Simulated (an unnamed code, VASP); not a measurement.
## C in VASP and in the unnamed code

File INCAR:

```
SYSTEM = C
  PREC = Accurate
  ENCUT = 600
  EDIFF = 1E-7
  ISMEAR = 0
  SIGMA = 0.1
  LREAL = .FALSE.
  LASPH = .TRUE.
  NELM = 120
  ALGO = Normal
  ISIF = 3
  LWAVE = .FALSE.
  LCHARG = .FALSE.
  GGA = PE
  IVDW = 12
  IBRION = 2
  NSW = 50
  EDIFFG = -0.003
  GGA_COMPAT = .FALSE.
  NELMIN = 4
```

File KPOINTS:

```
regular mesh
0
G
  21 21 6
  0 0 0
```

The input POSCAR:

```
C
1.0
    2.4748155926      0.0000000000      0.0000000000
   -1.2374077963      2.1432531728      0.0000000000
    0.0000000000      0.0000000000      6.7646020968
C
4
Direct
    0.0000000000      0.0000000000      0.7500000000
    0.0000000000      0.0000000000      0.2500000000
    0.3333333333      0.6666666667      0.7500000000
    0.6666666667      0.3333333333      0.2500000000
```

Input for the unnamed code:

```yaml
crystal:
  lattice:
    - [2.4748155926, 0.0, 0.0]
    - [-1.2374077963, 2.1432531728, 0.0]
    - [0.0, 0.0, 6.7646020968]
  atoms:
    - { symbol: C, position: [0.0, 0.0, 0.75] }
    - { symbol: C, position: [0.0, 0.0, 0.25] }
    - { symbol: C, position: [0.3333333333, 0.6666666667, 0.75] }
    - { symbol: C, position: [0.6666666667, 0.3333333333, 0.25] }
basis: {}
kpoints:
  mp_grid: { grid: [21, 21, 6] }
hamiltonian:
  xc: pbe
  dispersion: d3bj
  pseudopotentials: { kind: all_electron, lapw: {} }
scf:
  occupations: { method: gaussian, width: 0.1 }
output:
  forces: true
  stress: true
  eigenvalues: true
relax:
  adjacent_minimum: "off"
  f_tol: 0.003
  max_steps: 30
  cell: { stress_tol: 0.03 }
```

Alike in both runs: task relaxation of cell and atoms; functional PBE; dispersion D3(BJ); k mesh 21 × 21 × 6; occupations gaussian, width 0.1 eV; no spin polarisation.

|  | VASP | unnamed code |
| --- | --- | --- |
| version | VASP 6.6.1 | unnamed code |
| potentials or method | VASP PAW PBE potentials, release 64 (C), cutoff 600 eV | scalar-relativistic, all-electron LAPW |

VASP gave:

| Property | Result |
| --- | --- |
| gap on the k mesh at the Fermi level, each at its own relaxed structure (eV) | none |
| relaxed volume (Å³/atom) | 8.78 |
| relaxed length of the cell vector where the two differ most in proportion (Å) | 6.676 |

Problem. Which values does the unnamed code return?

Solution. gap on the k mesh at the Fermi level, each at its own relaxed structure (eV): none; relaxed volume (Å³/atom): 8.87; relaxed length of the cell vector where the two differ most in proportion (Å): 6.741.

A gap of «none» marks a metal or a gap that the smearing closes. The unnamed code ran all-electron here, and VASP with PAW potentials.

Cost of the runs:

|  | VASP | unnamed code |
| --- | --- | --- |
| wall time | not given | 291 s |
| run on | 1 core | 1 thread |
| processor | Intel Xeon 8259CL | Intel Xeon Platinum 8259CL (Skylake/Cascade Lake) |
| launch command | `mpirun -np 1 vasp_std > vasp.out` | `dft run input.yaml --threads 1 --pin off --max-ram 3072MiB --backend cpu --events-out ev --progress --plain --runs-dir out` |

Each time is that of a single run on a shared host, so it is rough. The unnamed code's time covers its whole relaxation, of 5 steps. The unnamed code was a development build. These times show the scale of the cost.
